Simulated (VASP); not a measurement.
Wanted: the native input for a VASP 6.6.1 run.

| Quantity | Value |
| --- | --- |
| Task | single point |
| Functional | r2SCANh |
| Potentials or basis | VASP PAW PBE potentials, release 64 (Pt, O, S) |
| Cutoff | 520 eV |
| k mesh | 6 × 6 × 1 |
| Occupations | gaussian, width 0.01 eV |
| Spin | no spin polarisation |
| Dipole correction | yes |
| Grid for exact exchange (PRECFOCK) | Normal |
| Further INCAR settings | ALGO = Normal; EDIFF = 1e-06; NBANDS = 18 |
| Share of exact exchange | 0.1 |

The system is PtSO, a slab with vacuum.

```
Pt O S
1.0
     3.34191    0.00000    0.00000
    -1.67095    2.89418    0.00000
     0.00000    0.00000   29.50338
Pt O S
1 1 1
Direct
  0.33333 0.66667 0.30432
  0.66667 0.33333 0.34592
  0.66667 0.33333 0.26491
```

One way to write it, as run:

POSCAR

```
PtSO
1.0
    3.3419085959      0.0000000000      0.0000000000
   -1.6709542979      2.8941777412      0.0000000000
    0.0000000000      0.0000000000     29.5033824832
Pt O S
1 1 1
Direct
    0.3333333333      0.6666666667      0.3043150598
    0.6666666667      0.3333333333      0.3459200131
    0.6666666667      0.3333333333      0.2649142330
```

INCAR.step1

```
SYSTEM = PtSO
PREC     = Accurate       ! precision mode
ENCUT    = 520            ! plane-wave cutoff, eV
EDIFF    = 1E-5           ! SCF threshold, eV
ISMEAR   = 0              ! smearing method
SIGMA    = 0.01           ! smearing width, eV
LREAL    = .FALSE.        ! projectors in reciprocal space
LASPH    = .TRUE.         ! aspherical terms in the spheres
NELM     = 80             ! most SCF steps
ALGO     = Normal         ! electronic algorithm
ISIF     = 2              ! what is computed and relaxed
LWAVE    = .TRUE.         ! write WAVECAR
LDIPOL   = .TRUE.       
IDIPOL   = 3            
DIPOL    = 0.5 0.5 0.305
NBANDS   = 18             ! bands
GGA      = PE             ! functional
```

INCAR.step2

```
SYSTEM = PtSO
PREC     = Accurate       ! precision mode
ENCUT    = 520            ! plane-wave cutoff, eV
EDIFF    = 1E-6           ! SCF threshold, eV
ISMEAR   = 0              ! smearing method
SIGMA    = 0.01           ! smearing width, eV
LREAL    = .FALSE.        ! projectors in reciprocal space
LASPH    = .TRUE.         ! aspherical terms in the spheres
NELM     = 80             ! most SCF steps
ALGO     = Normal         ! electronic algorithm
ISIF     = 2              ! what is computed and relaxed
LWAVE    = .FALSE.        ! write WAVECAR
LCHARG   = .TRUE.         ! write CHGCAR
LDIPOL   = .TRUE.       
IDIPOL   = 3            
DIPOL    = 0.5 0.5 0.305
METAGGA  = R2SCAN         ! meta-GGA
LHFCALC  = .TRUE.         ! exact exchange
AEXX     = 0.1            ! exact-exchange fraction
LMIXTAU  = .TRUE.       
PRECFOCK = Normal       
LELF     = .TRUE.         ! ELF
LVHAR    = .TRUE.       
LVACPOTAV= .TRUE.       
NBANDS   = 18             ! bands
ISTART   = 1
```

KPOINTS

```
regular mesh
0
G
  6 6 1
  0 0 0
```

Potentials or basis: VASP PAW PBE potentials, release 64 (Pt, O, S).

Launch:

```bash
$ cat potpaw_PBE.64/Pt/POTCAR potpaw_PBE.64/O/POTCAR potpaw_PBE.64/S/POTCAR > POTCAR
$ cp INCAR.step1 INCAR
$ mpirun -np 1 vasp_std > vasp.out
$ cp INCAR.step2 INCAR
$ mpirun -np 1 vasp_std > vasp.out
```

It gave:

```
Largest force          : 0.242 eV/Å
Band gap on the k mesh : 1.28 eV (least direct gap 1.51 eV)
```

Caveat: the PAW data sets were made with another functional, which shifts forces and pressure a little; spin-orbit coupling is left out, which moves the levels of the heavy elements.

Run time: 64 min on 1 thread of Intel Xeon 8259CL, with other jobs on the host, peak memory 0.54 GiB.
